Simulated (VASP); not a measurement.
# HBr (I4/mmm) in VASP: a series of runs, part 2 of 2

VASP 6.6.1. Earlier steps stand in the parts before.

## 4. Single point, PBEsol (biaxial strain in the a-b plane: -4.5 %)

INCAR

```
SYSTEM = HBr
ALGO = Normal
EDIFF = 1E-7
ENCUT = 520
GGA = PS
ISIF = 2
ISMEAR = 0
LASPH = .TRUE.
LCHARG = .FALSE.
LREAL = .FALSE.
LWAVE = .FALSE.
NBANDS = 16
NELM = 80
PREC = Accurate
SIGMA = 0.02
```

KPOINTS

```
k-points
0
G
  6 6 8
  0 0 0
```

POSCAR

```
HBr
1.0
    5.2008467546      0.0000000000      0.0000000000
    0.0000000000      5.2008467546      0.0000000000
    0.0000000000      0.0000000000      3.4325449573
H Br
2 2
Direct
    0.0000000000      0.0000000000      0.0000000000
    0.5000000000      0.5000000000      0.5000000000
    0.0000000000      0.0000000000      0.5000000000
    0.5000000000      0.5000000000      0.0000000000
```

On the command line:

```bash
$ cat potpaw_PBE.64/H/POTCAR potpaw_PBE.64/Br/POTCAR > POTCAR
$ mpirun -np 1 vasp_std > vasp.out
```

It took 27 s on 1 thread of Intel Xeon 6975P-C (Granite Rapids), shared host; peak memory 0.22 GiB.

Results (log left out):

* Free energy: -10.0502 eV
* Pressure: -1.7 GPa
* Band gap on the k mesh: 0.93 eV

Stress tensor (GPa, compression positive):
```
 0.19  0.00  0.00
 0.00  0.19  0.00
 0.00  0.00 -5.34
```

Levels at points of the mesh, in eV from the valence-band top:
```csv
k point,band 6,band 7,band 8,band 9,band 10,band 11
"(0.00, 0.00, 0.00)",-0.56,-0.21,-0.21,0.93,1.33,6.02
"(0.50, 0.00, 0.00)",-0.98,-0.72,-0.72,1.15,1.15,8.32
"(0.50, 0.50, 0.00)",-0.71,-0.04,-0.04,1.14,1.14,8.88
"(0.00, 0.00, 0.50)",-0.33,-0.33,-0.33,9.02,9.02,9.02
"(0.50, 0.00, 0.50)",-0.41,-0.30,-0.30,7.17,7.17,8.26
"(0.50, 0.50, 0.50)",-0.50,-0.50,-0.50,8.42,8.42,8.42
```

Caveat: the cell differs from its parent crystal (biaxial strain in the a-b plane: -4.5 %); the stress differs along the axes, from -5 to 0 GPa; the PAW data sets were made with another functional, which shifts forces and pressure a little. A k mesh can miss the band edges.

## 5. Single point, PBEsol (biaxial strain in the a-b plane: -3.0 %, then relaxed in part)

INCAR

```
SYSTEM = HBr
PREC = Accurate ; ENCUT = 520
EDIFF = 1E-7 ; ISMEAR = 0
SIGMA = 0.02 ; LREAL = .False.
LASPH = .True. ; NELM = 60
ALGO = Normal ; ISIF = 2
LWAVE = .False. ; LCHARG = .False.
GGA = PS ; NBANDS = 16
```

KPOINTS

```
regular mesh
0
Gamma
  6 6 8
  0 0 0
```

POSCAR

```
HBr
1.0
    5.2825354471      0.0000000000      0.0000000000
    0.0000000000      5.2825354471      0.0000000000
    0.0000000000      0.0000000000      3.3443383765
H Br
2 2
Direct
    0.0000000000      0.0000000000      0.0000000000
    0.5000000000      0.5000000000      0.5000000000
    0.0000000000      0.0000000000      0.5000000000
    0.5000000000      0.5000000000      0.0000000000
```

Potentials or basis: VASP PAW PBE potentials, release 64 (H, Br).

On the command line:

```bash
$ cat potpaw_PBE.64/H/POTCAR potpaw_PBE.64/Br/POTCAR > POTCAR
$ mpirun -np 1 vasp_std > vasp.out
```

OUTCAR:

```text
SYSTEM = HBr
   PREC = Accurate
   ENCUT = 520
   EDIFF = 1E-7
   ISMEAR = 0
   LREAL = .False.
   LASPH = .True.
   NELM = 60
   ISIF = 2
   GGA = PS

 ion  position               nearest neighbor table
   1  0.000  0.000  0.000-   3 1.67   3 1.67
   2  0.500  0.500  0.500-   4 1.67   4 1.67
   3  0.000  0.000  0.500-   1 1.67   1 1.67
   4  0.500  0.500  0.000-   2 1.67   2 1.67

  LATTYP: Found a simple tetragonal cell.
 ALAT       =     5.2825354471
 C/A-ratio  =     0.6330934094

  Lattice vectors:
[... 670 lines left out ...]
  Direction    XX          YY          ZZ          XY          YZ          ZX
  --------------------------------------------------------------------------------------
  -------------------------------------------------------------------------------------
  Total        0.0687272      0.0687272      0.0177029      0.0000000      0.0000000     -0.0000000
  in kB        1.1798971      1.1798971      0.3039203      0.0000000      0.0000000     -0.0000000
  external PRESSURE =       0.8879049 kB  Pullay stress =       0.0000000 kB

 VOLUME and BASIS-vectors are now :
 -----------------------------------------------------------------------------
  energy-cutoff  :      520.00
  volume of cell :       93.32
      direct lattice vectors                 reciprocal lattice vectors
     5.282535447  0.000000000  0.000000000     0.189303036  0.000000000  0.000000000
     0.000000000  5.282535447  0.000000000     0.000000000  0.189303036  0.000000000
     0.000000000  0.000000000  3.344338377     0.000000000  0.000000000  0.299012805

 POSITION                                       TOTAL-FORCE (eV/Angst)
 -----------------------------------------------------------------------------------
      0.00000      0.00000      0.00000        -0.000000     -0.000000      0.000000
      2.64127      2.64127      1.67217         0.000000     -0.000000      0.000000
      0.00000      0.00000      1.67217        -0.000000      0.000000      0.000000
      2.64127      2.64127      0.00000        -0.000000      0.000000     -0.000000
 -----------------------------------------------------------------------------------
    total drift:                                0.000000     -0.000000     -0.000000

  FREE ENERGIE OF THE ION-ELECTRON SYSTEM (eV)
  ---------------------------------------------------
  free  energy   TOTEN  =       -10.0942400262 eV

  energy  without entropy=      -10.0942400262  energy(sigma->0) =      -10.09424003
```

It took 25 s on 1 thread of Intel Xeon 6975P-C (Granite Rapids), shared host; peak memory 0.23 GiB.

Results:

```
Free energy            : -10.0942 eV
Pressure               : 0.1 GPa
Band gap on the k mesh : 1.28 eV
```

Caveat: the cell differs from its parent crystal (biaxial strain in the a-b plane: -3.0 %, then relaxed in part); the PAW data sets were made with another functional, which shifts forces and pressure a little. A k mesh can miss the band edges.

## 6. Overview

```tsv
cell	gap on the mesh (eV)	pressure (GPa)
a = 5.201, b = 5.201, c = 3.345 Å, 4 atoms	1.21	0.2
a = 5.201, b = 5.201, c = 3.433 Å, 4 atoms	0.93	-1.7
a = 5.283, b = 5.283, c = 3.344 Å, 4 atoms	1.28	0.1
```

Alike in all rows: task single point; level PBEsol; potentials or basis VASP PAW PBE potentials, release 64 (H, Br); no spin polarisation; k mesh 6 × 6 × 8; cutoff (eV) 520; smearing gaussian 0.02 eV.

Caveats: the PAW data sets were made with another functional, which shifts forces and pressure a little; the stress differs along the axes, from -5 to 0 GPa (at least some runs).

Absolute energies hang on the potentials; compare differences alone.
